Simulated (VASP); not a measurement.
# Mo (Im-3m) in VASP: notebook

The runs below take Mo through single point, with PBEsol.

Everything below comes from runs of VASP 6.6.1. Logs are shortened: lines on timing, memory, paths and dates and some standing lists are left out, and cuts for length are marked.

## 1. The cell of the first run

The structure is cubic, space group Im-3m (No. 229). Conventional cell: a = 3.129 Å, b = 3.129 Å, c = 3.129 Å, α = 90.00°, β = 90.00°, γ = 90.00°. Mo (site symmetry m-3m) has 14 Mo at 2.71 to 3.13 Å within 3.6 Å.

## 2. Single point, PBEsol

Contents of INCAR:

```
SYSTEM = Mo
PREC = Accurate ; ENCUT = 500
EDIFF = 1E-6 ; ISMEAR = 0
SIGMA = 0.1 ; LREAL = .False.
LASPH = .True. ; NELM = 120
ALGO = Normal ; ISIF = 2
LWAVE = .False. ; LCHARG = .False.
GGA = PS ; NBANDS = 13
GGA_COMPAT = .False.
```

Contents of KPOINTS:

```
regular mesh
0
Gamma
  18 18 18
  0 0 0
```

Contents of POSCAR:

```
Mo
1.0
   -1.5647222822      1.5647222822      1.5647222822
    1.5647222822     -1.5647222822      1.5647222822
    1.5647222822      1.5647222822     -1.5647222822
Mo
1
Direct
    0.0000000000      0.0000000000      0.0000000000
```

Potentials or basis: VASP PAW PBE potentials, release 64 (Mo_sv).

On the command line:

```bash
$ cat potpaw_PBE.64/Mo_sv/POTCAR > POTCAR
$ mpirun -np 1 vasp_std > vasp.out
```

OUTCAR:

```text
SYSTEM = Mo
   PREC = Accurate
   ENCUT = 500
   EDIFF = 1E-6
   ISMEAR = 0
   LREAL = .False.
   LASPH = .True.
   NELM = 120
   ISIF = 2
   GGA = PS

 ion  position               nearest neighbor table
   1  0.000  0.000  0.000-

  LATTYP: Found a body centered cubic cell.
 ALAT       =     3.1294445644

  Lattice vectors:

 A1 = (  -1.5647222822,   1.5647222822,   1.5647222822)
 A2 = (   1.5647222822,  -1.5647222822,   1.5647222822)
 A3 = (   1.5647222822,   1.5647222822,  -1.5647222822)

Analysis of symmetry for initial positions (statically):
=====================================================================
 Subroutine PRICEL returns:
 Original cell was already a primitive cell.

 Routine SETGRP: Setting up the symmetry group for a
 body centered cubic supercell.

 Subroutine GETGRP returns: Found 48 space group operations
 (whereof 48 operations were pure point group operations)
 out of a pool of 48 trial point group operations.

The static configuration has the point symmetry O_h .

Analysis of symmetry for dynamics (positions and initial velocities):
=====================================================================
 Subroutine PRICEL returns:
 Original cell was already a primitive cell.

 Routine SETGRP: Setting up the symmetry group for a
 body centered cubic supercell.

 Subroutine GETGRP returns: Found 48 space group operations
 (whereof 48 operations were pure point group operations)
 out of a pool of 48 trial point group operations.

The dynamic configuration has the point symmetry O_h .

 Subroutine INISYM returns: Found 48 space group operations
 (whereof 48 operations are pure point group operations),
 and found     1 'primitive' translations

----------------------------------------------------------------------------------------

                                     Primitive cell

  volume of cell :      15.3240

  direct lattice vectors                    reciprocal lattice vectors
    -1.564722282  1.564722282  1.564722282     0.000000000  0.319545523  0.319545523
     1.564722282 -1.564722282  1.564722282     0.319545523  0.000000000  0.319545523
     1.564722282  1.564722282 -1.564722282     0.319545523  0.319545523  0.000000000

  length of vectors
     2.710178493  2.710178493  2.710178493     0.451905612  0.451905612  0.451905612

  position of ions in fractional coordinates (direct lattice)
     0.000000000  0.000000000  0.000000000

  ion indices of the primitive-cell ions
   primitive index   ion index
                 1           1

----------------------------------------------------------------------------------------

 KPOINTS: regular mesh

Automatic generation of k-mesh.
 Grid dimensions read from file:
 generate k-points for:   18   18   18

 Generating k-lattice:

  Cartesian coordinates                     Fractional coordinates (reciprocal lattice)
     0.000000000  0.017752529  0.017752529     0.055555556  0.000000000  0.000000000
     0.017752529  0.000000000  0.017752529     0.000000000  0.055555556  0.000000000
     0.017752529  0.017752529  0.000000000     0.000000000  0.000000000  0.055555556

  Length of vectors
     0.025105867  0.025105867  0.025105867

  Shift w.r.t. Gamma in fractional coordinates (k-lattice)
     0.000000000  0.000000000  0.000000000

 Subroutine IBZKPT returns following result:
 ===========================================

 Found    195 irreducible k-points:

 Following reciprocal coordinates:
            Coordinates               Weight
  0.000000  0.000000  0.000000      1.000000
  0.055556  0.000000  0.000000     12.000000
  0.111111  0.000000  0.000000     12.000000
  0.166667  0.000000  0.000000     12.000000
  0.222222  0.000000  0.000000     12.000000
  0.277778  0.000000  0.000000     12.000000
[... 16 lines left out ...]
  0.333333  0.111111 -0.000000     48.000000
  0.388889  0.111111  0.000000     48.000000
 [... further k-points ...]
   k-points           NKPTS =    195   k-points in BZ     NKDIM =    195   number of bands    NBANDS=     13
   number of dos      NEDOS =    301   number of ions     NIONS =      1
   total plane-waves  NPLWV =   8000
   dimension x,y,z NGX =    20 NGY =   20 NGZ =   20
   dimension x,y,z NGXF=    40 NGYF=   40 NGZF=   40
   ions per type =               1
   NGX,Y,Z   is equivalent  to a cutoff of  12.27, 12.27, 12.27 a.u.
   NGXF,Y,Z  is equivalent  to a cutoff of  24.54, 24.54, 24.54 a.u.
 SYSTEM =  Mo
   PREC   = accura    normal or accurate (medium, high low for compatibility)
   ISTART =      0    job   : 0-new  1-cont  2-samecut
   ICHARG =      2    charge: 1-file 2-atom 10-const
   ISPIN  =      1    spin polarized calculation?
   LNONCOLLINEAR =      F non collinear calculations
   LSORBIT =      F    spin-orbit coupling
   LASPH  =      T    aspherical Exc in radial PAW
   ENCUT  =  500.0 eV  36.75 Ry    6.06 a.u.   4.94  4.94  4.94*2*pi/ulx,y,z
   NELM   =    120;   NELMIN=  2; NELMDL= -5     # of ELM steps
   EDIFF  = 0.1E-05   stopping-criterion for ELM
   LREAL  =      F    real-space projection
   EDIFFG = 0.1E-04   stopping-criterion for IOM
   NSW    =      0    number of steps for IOM
   IBRION =     -1    ionic relax: 0-MD 1-quasi-New 2-CG
   NFREE  =      0    steps in history (QN), initial steepest desc. (CG)
   ISIF   =      2    stress and relaxation
   ISYM   =      2    0-nonsym 1-usesym 2-fastsym
   POTIM  = 0.5000    time-step for ionic-motion
   TEBEG  =    0.0;   TEEND  =   0.0 temperature during run
   PSTRESS=    0.0 pullay stress
   NELECT =      14.0000    total number of electrons
   NUPDOWN=      -1.0000    fix difference up-down
   EMIN   =  10.00;   EMAX   =-10.00  energy-range for DOS
   EFERMI =   0.00;   METHOD = LEGACY
   ISMEAR =     0;   SIGMA  =   0.10  broadening in eV -4-tet -1-fermi 0-gaus
   EFERMI_NEDOS =   21; number of points for ismear=-14 and -15
   IALGO  =     38    algorithm
   IMIX   =      4    mixing-type and parameters
     AMIX     =   0.40;   BMIX     =  1.00
     AMIX_MAG =   1.60;   BMIX_MAG =  1.00
  volume/ion in A,a.u.               =      15.32       103.41
  Fermi-wavevector in a.u.,A,eV,Ry     =   1.588523  3.001874 34.333025  2.523406
  Thomas-Fermi vector in A             =   2.687514
   LORBIT       =      0    0 simple, 1 ext, 2 COOP (PROOUT), +10 PAW based schemes
   GGA     = PS    functional components
   LHFCALC =     F    Hartree Fock is set to
   AEXX    =    0.0000 exact exchange contribution
   IVDW    =     0    specifies the selected vdW correction
   LEPSILON=     F    determine dielectric tensor
   LRPA    =     F    only Hartree local field effects (RPA)
 non-spin polarized calculation
 Gauss-broadening in eV      SIGMA  =   0.10
  energy-cutoff  :      500.00
  volume of cell :       15.32
 maximum number of plane-waves:       402
   NGX =  9   NGY =  9   NGZ =  9

 number of electron      13.9999998 magnetization

 Free energy of the ion-electron system (eV)
  ---------------------------------------------------
  ext. energy  EPLUGINS =         0.00000000
  ---------------------------------------------------
  free energy    TOTEN  =       -11.77797451 eV

  energy without entropy =      -11.77566004  energy(sigma->0) =      -11.77681727

 E-fermi :  12.8065     XC(G=0): -13.6413

 val. band max:       12.8051700956   @ k =  -0.3889   0.4444   0.2778
 cond. band min:      12.8108148286   @ k =   0.3889   0.1111   0.0000
 fundamental gap:      0.0056447330
 Fermi energy:        12.8065460562

 k-point     1 :       0.0000    0.0000    0.0000
  band No.  band energies     occupation
      1     -48.4096      2.00000
      2     -21.6491      2.00000
      3     -21.6491      2.00000
      4     -21.6491      2.00000
      5       5.4369      2.00000
      6      11.3817      2.00000
      7      11.3817      2.00000
      8      11.3817      2.00000
      9      14.4709      0.00000
     10      14.4709      0.00000
     11      27.6242      0.00000
     12      27.6242      0.00000
     13      27.6242      0.00000

 k-point     2 :       0.0556    0.0000    0.0000
  band No.  band energies     occupation
      1     -48.4011      2.00000
      2     -21.6978      2.00000
      3     -21.6640      2.00000
      4     -21.6495      2.00000
      5       5.5777      2.00000
      6      11.3012      2.00000
      7      11.3687      2.00000
      8      11.5140      2.00000
      9      14.3496      0.00000
     10      14.4726      0.00000
     11      27.7327      0.00000
     12      27.8616      0.00000
     13      27.9138      0.00000

 k-point     3 :       0.1111    0.0000    0.0000
  band No.  band energies     occupation
      1     -48.3765      2.00000
      2     -21.8367      2.00000
      3     -21.7068      2.00000
      4     -21.6506      2.00000
      5       5.9788      2.00000
      6      11.0777      2.00000
      7      11.3113      2.00000
      8      11.9055      2.00000
      9      14.0838      0.00000
     10      14.4834      0.00000
     11      27.9952      0.00000
     12      28.5535      0.00000
     13      28.6387      0.00000
[... 305 lines left out ...]
 k-point    23 :       0.3333    0.1111   -0.0000
  band No.  band energies     occupation
      1     -48.1446      2.00000
      2     -22.9538      2.00000
      3     -22.1187      2.00000
      4     -21.7255      2.00000
      5       7.8865      2.00000
      6       9.5741      2.00000
      7      12.1654      2.00000
      8      14.2628      0.00000
      9      15.2997      0.00000
     10      17.4496      0.00000
     11      25.6288      0.00000
     12      26.4129      0.00000
     13      30.9508      0.00000

 k-point    24 :       0.3889    0.1111    0.0000
  band No.  band energies     occupation
      1     -48.1205      2.00000
      2     -23.0579      2.00000
      3     -22.1684      2.00000
      4     -21.7277      2.00000
      5       7.7407      2.00000
      6       9.4439      2.00000
      7      12.8108      0.95186
      8      14.3871      0.00000
      9      15.5650      0.00000
     10      18.3524      0.00000
     11      24.7500      0.00000
     12      25.6532      0.00000
     13      30.0105      0.00000

 [... further k-points ...]
[... 5 lines left out ...]
  --------------------------------------------------------------------------------------
  -------------------------------------------------------------------------------------
  Total        0.0521197      0.0521197      0.0521197      0.0000000      0.0000000      0.0000000
  in kB        5.4493032      5.4493032      5.4493032      0.0000000      0.0000000      0.0000000
  external PRESSURE =       5.4493032 kB  Pullay stress =       0.0000000 kB

 VOLUME and BASIS-vectors are now :
 -----------------------------------------------------------------------------
  energy-cutoff  :      500.00
  volume of cell :       15.32
      direct lattice vectors                 reciprocal lattice vectors
    -1.564722282  1.564722282  1.564722282     0.000000000  0.319545523  0.319545523
     1.564722282 -1.564722282  1.564722282     0.319545523  0.000000000  0.319545523
     1.564722282  1.564722282 -1.564722282     0.319545523  0.319545523  0.000000000

 POSITION                                       TOTAL-FORCE (eV/Angst)
 -----------------------------------------------------------------------------------
      0.00000      0.00000      0.00000        -0.000000      0.000000     -0.000000
 -----------------------------------------------------------------------------------
    total drift:                                0.000000     -0.000000     -0.000000

  FREE ENERGIE OF THE ION-ELECTRON SYSTEM (eV)
  ---------------------------------------------------
  free  energy   TOTEN  =       -11.7779745089 eV

  energy  without entropy=      -11.7756600410  energy(sigma->0) =      -11.77681727
```

Run time: 24 s. Hardware: 1 thread of Intel Xeon 8481C, shared host; peak memory 0.15 GiB.

What came out:

- Free energy: -11.7780 eV
- Pressure: 0.5 GPa
- Band gap on the k mesh: zero (bands 7 and 8 overlap by 5.53 eV)

Levels at points of the mesh, in eV from the Fermi level:
| k point | band 3 | band 4 | band 5 | band 6 | band 7 | band 8 | band 9 | band 10 | band 11 | band 12 |
| --- | --- | --- | --- | --- | --- | --- | --- | --- | --- | --- |
| (0.00, 0.00, 0.00) | -34.46 | -34.46 | -7.37 | -1.42 | -1.42 | -1.42 | 1.66 | 1.66 | 14.82 | 14.82 |
| (0.50, 0.00, 0.00) | -34.93 | -34.47 | -5.49 | -3.53 | 1.66 | 1.71 | 2.36 | 4.90 | 11.92 | 11.95 |
| (0.50, 0.50, 0.50) | -35.49 | -35.49 | -5.64 | -5.64 | 4.11 | 4.11 | 4.11 | 9.16 | 9.16 | 9.16 |

Caveat: the PAW data sets were made with another functional, which shifts forces and pressure a little.

## 3. Single point, PBEsol

Contents of INCAR:

```
ALGO = Normal
EDIFF = 1E-6
ENCUT = 500
GGA = PS
GGA_COMPAT = False
ISIF = 2
ISMEAR = 0
LASPH = True
LCHARG = True
LELF = True
LREAL = False
LVHAR = True
LWAVE = False
NBANDS = 13
NELM = 120
PREC = Accurate
SIGMA = 0.1
```

Contents of KPOINTS:

```
k-points
0
Gamma
  8 8 8
```

Contents of POSCAR:

```
Mo
1.0
   -1.5650000000      1.5650000000      1.5650000000
    1.5650000000     -1.5650000000      1.5650000000
    1.5650000000      1.5650000000     -1.5650000000
Mo
1
Direct
    0.0000000000      0.0000000000      0.0000000000
```

Potentials or basis: VASP PAW PBE potentials, release 64 (Mo_sv).

On the command line:

```bash
$ cat potpaw_PBE.64/Mo_sv/POTCAR > POTCAR
$ mpirun -np 1 vasp_std > vasp.out
```

OUTCAR:

```text
EDIFF = 1E-6
   ENCUT = 500
   GGA = PS
   ISIF = 2
   ISMEAR = 0
   LASPH = True
   LREAL = False
   NELM = 120
   PREC = Accurate

 ion  position               nearest neighbor table
   1  0.000  0.000  0.000-

  LATTYP: Found a body centered cubic cell.
 ALAT       =     3.1300000000

  Lattice vectors:

 A1 = (  -1.5650000000,   1.5650000000,   1.5650000000)
 A2 = (   1.5650000000,  -1.5650000000,   1.5650000000)
 A3 = (   1.5650000000,   1.5650000000,  -1.5650000000)

Analysis of symmetry for initial positions (statically):
=====================================================================
 Subroutine PRICEL returns:
 Original cell was already a primitive cell.

 Routine SETGRP: Setting up the symmetry group for a
 body centered cubic supercell.

 Subroutine GETGRP returns: Found 48 space group operations
 (whereof 48 operations were pure point group operations)
 out of a pool of 48 trial point group operations.

The static configuration has the point symmetry O_h .

Analysis of symmetry for dynamics (positions and initial velocities):
=====================================================================
 Subroutine PRICEL returns:
 Original cell was already a primitive cell.

 Routine SETGRP: Setting up the symmetry group for a
 body centered cubic supercell.

 Subroutine GETGRP returns: Found 48 space group operations
 (whereof 48 operations were pure point group operations)
 out of a pool of 48 trial point group operations.

The dynamic configuration has the point symmetry O_h .

 Subroutine INISYM returns: Found 48 space group operations
 (whereof 48 operations are pure point group operations),
 and found     1 'primitive' translations

----------------------------------------------------------------------------------------

                                     Primitive cell

  volume of cell :      15.3321
[... 107 lines left out ...]
     AMIX_MAG =   1.60;   BMIX_MAG =  1.00
  volume/ion in A,a.u.               =      15.33       103.47
  Fermi-wavevector in a.u.,A,eV,Ry     =   1.588241  3.001341 34.320841  2.522511
  Thomas-Fermi vector in A             =   2.687275
   LORBIT       =      0    0 simple, 1 ext, 2 COOP (PROOUT), +10 PAW based schemes
   GGA     = PS    functional components
   LHFCALC =     F    Hartree Fock is set to
   AEXX    =    0.0000 exact exchange contribution
   IVDW    =     0    specifies the selected vdW correction
   LEPSILON=     F    determine dielectric tensor
   LRPA    =     F    only Hartree local field effects (RPA)
 non-spin polarized calculation
 Gauss-broadening in eV      SIGMA  =   0.10
  energy-cutoff  :      500.00
  volume of cell :       15.33
 maximum number of plane-waves:       402
   NGX =  9   NGY =  9   NGZ =  9

 number of electron      13.9999998 magnetization

 Free energy of the ion-electron system (eV)
  ---------------------------------------------------
  ext. energy  EPLUGINS =         0.00000000
  ---------------------------------------------------
  free energy    TOTEN  =       -11.75595287 eV

  energy without entropy =      -11.75124208  energy(sigma->0) =      -11.75359747

 E-fermi :  12.6474     XC(G=0): -13.6389

 val. band max:       12.6206477514   @ k =  -0.2500   0.2500   0.1250
 cond. band min:      12.7967491698   @ k =   0.3750   0.0000   0.0000
 fundamental gap:      0.1761014184
 Fermi energy:        12.6473556643

 k-point     1 :       0.0000    0.0000    0.0000
  band No.  band energies     occupation
      1     -48.4224      2.00000
      2     -21.6630      2.00000
      3     -21.6630      2.00000
      4     -21.6630      2.00000
      5       5.4299      2.00000
      6      11.3717      2.00000
      7      11.3717      2.00000
      8      11.3717      2.00000
      9      14.4585      0.00000
     10      14.4585      0.00000
     11      27.6146      0.00000
     12      27.6146      0.00000
     13      27.6146      0.00000
[... 354 lines left out ...]
  band No.  band energies     occupation
      1     -48.0705      2.00000
      2     -22.7761      2.00000
      3     -22.3493      2.00000
      4     -22.2145      2.00000
      5       8.7101      2.00000
      6       9.3062      2.00000
      7      12.1283      2.00000
      8      12.9835      0.00000
      9      15.7565      0.00000
     10      17.8935      0.00000
     11      26.8230      0.00000
     12      28.8907      0.00000
     13      29.9014      0.00000

 [... further k-points ...]
[... 5 lines left out ...]
  --------------------------------------------------------------------------------------
  -------------------------------------------------------------------------------------
  Total        0.0968725      0.0968725      0.0968725      0.0000000     -0.0000000     -0.0000000
  in kB       10.1229691     10.1229691     10.1229691      0.0000000     -0.0000000     -0.0000000
  external PRESSURE =      10.1229691 kB  Pullay stress =       0.0000000 kB

 VOLUME and BASIS-vectors are now :
 -----------------------------------------------------------------------------
  energy-cutoff  :      500.00
  volume of cell :       15.33
      direct lattice vectors                 reciprocal lattice vectors
    -1.565000000  1.565000000  1.565000000     0.000000000  0.319488818  0.319488818
     1.565000000 -1.565000000  1.565000000     0.319488818  0.000000000  0.319488818
     1.565000000  1.565000000 -1.565000000     0.319488818  0.319488818  0.000000000

 POSITION                                       TOTAL-FORCE (eV/Angst)
 -----------------------------------------------------------------------------------
      0.00000      0.00000      0.00000         0.000000      0.000000     -0.000000
 -----------------------------------------------------------------------------------
    total drift:                                0.000000     -0.000000     -0.000000

  FREE ENERGIE OF THE ION-ELECTRON SYSTEM (eV)
  ---------------------------------------------------
  free  energy   TOTEN  =       -11.7559528683 eV

  energy  without entropy=      -11.7512420783  energy(sigma->0) =      -11.75359747
```

It took 4.2 s on 1 thread of Intel Xeon 8481C, shared host; peak memory 0.13 GiB.

Results:

| Item | Value |
| --- | --- |
| Free energy | -11.7560 eV |
| Pressure | 1.0 GPa |
| Band gap on the k mesh | zero (bands 7 and 8 overlap by 5.53 eV) |

Levels at points of the mesh, in eV from the Fermi level:
| k point | band 3 | band 4 | band 5 | band 6 | band 7 | band 8 | band 9 | band 10 | band 11 | band 12 |
| --- | --- | --- | --- | --- | --- | --- | --- | --- | --- | --- |
| (0.00, 0.00, 0.00) | -34.31 | -34.31 | -7.22 | -1.28 | -1.28 | -1.28 | 1.81 | 1.81 | 14.97 | 14.97 |
| (0.50, 0.00, 0.00) | -34.79 | -34.32 | -5.34 | -3.38 | 1.81 | 1.86 | 2.50 | 5.05 | 12.06 | 12.10 |
| (0.50, 0.50, 0.50) | -35.34 | -35.34 | -5.49 | -5.49 | 4.25 | 4.25 | 4.25 | 9.30 | 9.30 | 9.30 |

Caveat: the PAW data sets were made with another functional, which shifts forces and pressure a little.

The gap in the log of VASP goes by the Fermi energy; the results here count the filled bands.